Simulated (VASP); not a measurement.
Runs of VASP 6.6.1 on MnO. The structure is that of space group Fm-3m (No. 225), or close to it. The cells are those of the table. 

```tsv
task	level	potentials or basis	U	cell	k mesh	cutoff (eV)	grid for exact exchange (PRECFOCK)	share of exact exchange	screening parameter	gap on the mesh (eV)	pressure (GPa)	moment (μB)	relaxed volume (Å³/atom)
single point	HF	VASP PAW PBE potentials, release 64 (Mn_pv, O)	-	a = 3.207 Å, angles 60.0°, 2 atoms	5 × 5 × 5	520	Normal	1	-	10.93	-1.3	5.00	-
relaxation of cell and atoms	HSE06	VASP PAW PBE potentials, release 64 (Mn_pv, O)	-	relaxed from a = 3.145 Å, angles 60.0°, 2 atoms	5 × 5 × 5	600	Normal	0.25	0.2079 1/Å	1.43	0.0	5.00	11.08
single point	HF	VASP PAW PBE potentials, release 64 (Mn_pv, O)	-	a = 3.145 Å, angles 60.0°, 2 atoms	6 × 6 × 6	520	Normal	1	-	11.02	9.0	5.00	-
relaxation of cell and atoms	B3LYP	VASP PAW PBE potentials, release 64 (Mn_pv, O)	-	relaxed from a = 3.145 Å, angles 60.0°, 2 atoms	5 × 5 × 5	600	Normal	0.2	-	2.03	0.0	5.00	11.38
single point	r2SCAN+U	VASP PAW PBE potentials, release 64 (Mn_sv, O)	Mn d U = 5.0 eV	a = 3.145 Å, angles 60.0°, 2 atoms	10 × 10 × 10	770	-	-	-	1.08	2.2	5.00	-
single point	RPBE+D4	VASP PAW PBE potentials, release 64 (Mn_sv, O_h)	-	a = 3.103 Å, angles 60.0°, 2 atoms	10 × 10 × 10	1340	-	-	-	none	3.6	4.76	-
single point	PBE0	VASP PAW PBE potentials, release 64 (Mn_pv, O)	-	a = 3.186 Å, angles 60.0°, 2 atoms	6 × 6 × 6	520	Normal	0.25	-	1.91	-4.8	5.00	-
single point	r2SCAN-based global hybrid with 10 % exact exchange	VASP PAW PBE potentials, release 64 (Mn_pv, O)	-	a = 3.145 Å, angles 60.0°, 2 atoms	6 × 6 × 6	520	Normal	0.1	-	(a)	(b)	5.00	-
```

Alike in all rows: spin collinear, ferromagnetic start; smearing fermi-dirac 0.05 eV.

Task: Estimate the missing entries.

Result: (a) 0.93; (b) -0.1.

Caveats: some runs use coarse meshes; the PAW data sets were made with another functional, which shifts forces and pressure a little; a cell with one magnetic atom can't hold antiferromagnetic order, which such compounds often take; an odd mesh through Γ misses points on the zone boundary, where band edges can lie (at least some runs); the cell stands under pressure (at least some runs); semilocal functionals often make such compounds metallic where correlation or magnetic order opens a gap, which also shifts bond lengths (at least some runs); the cell stands under tension (at least some runs).

A gap of «none» marks levels without a gap at the run's occupations.

The runs don't all hold the same shells in valence.

Cost: 8 timed runs behind this (inputs of 2 atoms) needed 2.2 to 50 min of wall time each (median 22 min), on 1 to 4 MPI ranks of various AMD EPYC and Intel Xeon processors. Of these: r2SCAN+U single point, 2.2 min on one MPI rank; RPBE+D4 single point, 3.2 min on one MPI rank; B3LYP cell relaxation, 19 min on 4 MPI ranks; PBE0 single point, 24 min on 4 MPI ranks; HF single point (2 runs), 14 to 36 min each on one MPI rank; HSE06 cell relaxation, 26 min on 4 MPI ranks. Launch command of the longest: `mpirun -np 4 vasp_std > vasp.out`. Each time covers all that its run computed. The hosts were shared, so the times are rough.
